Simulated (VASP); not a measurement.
Set up this calculation in VASP 6.6.1, as the native input.

```
Task                   : single point
Functional             : LDA
Potentials or basis    : VASP PAW LDA potentials, release 64 (F, V_sv)
Cutoff                 : 520 eV
k mesh                 : 5 × 5 × 5
Occupations            : fermi-dirac, width 0.1 eV
Spin                   : no spin polarisation
Dipole correction      : no
Further INCAR settings : ALGO = Normal; EDIFF = 1e-06; NBANDS = 58; ISYM = 0
```

The structure of V2F3 lies in POSCAR:

```
V2F3
1.0
    2.4112444400      4.1763952900      0.0000000000
   -2.4112444400      4.1763952900      0.0000000000
    0.0000000000     -2.7842631900      4.3868146200
F V
6 4
Direct
    0.5552000000      0.9448000000      0.7500000000
    0.2500000000      0.5552000000      0.7500000000
    0.9448000000      0.2500000000      0.7500000000
    0.4448000000      0.0552000000      0.2500000000
    0.7500000000      0.4448000000      0.2500000000
    0.0552000000      0.7500000000      0.2500000000
    0.3523000000      0.3523000000      0.0569000000
    0.1477000000      0.1477000000      0.4431000000
    0.6477000000      0.6477000000      0.9431000000
    0.8523000000      0.8523000000      0.5569000000
```

One way to write it, as run:

INCAR

```
SYSTEM = V2F3
PREC = Accurate
ENCUT = 520
EDIFF = 1E-6
ISMEAR = -1
SIGMA = 0.1
LREAL = .FALSE.
LASPH = .TRUE.
NELM = 60
ALGO = Normal
ISIF = 2
LWAVE = .FALSE.
LCHARG = .FALSE.
NBANDS = 58
ISYM = 0
```

KPOINTS

```
Automatic mesh
0
G
  5 5 5
  0 0 0
```

Potentials or basis: VASP PAW LDA potentials, release 64 (F, V_sv).

Launch:

```console
$ cat potpaw_LDA.64/F/POTCAR potpaw_LDA.64/V_sv/POTCAR > POTCAR
$ mpirun -np 1 vasp_std > vasp.out
```

It gave:

```yaml
Pressure: 48.4 GPa
Largest_force: 2.368 eV/Å
Band_gap_on_the_k_mesh: zero (band 47 reaches 11.46 eV, above the bottom of band 48 at 10.99 eV)
```

Caveat: the run has no spin polarisation; semilocal functionals often make such compounds metallic where correlation or magnetic order opens a gap, which also shifts bond lengths; forces of over 1 eV/Å act on the atoms, so gaps and moduli don't describe the material at rest.

Run time: 7.7 min on 1 thread of Oxide Virtual Turin-like Processor, with other jobs on the host, peak memory 0.3 GiB.
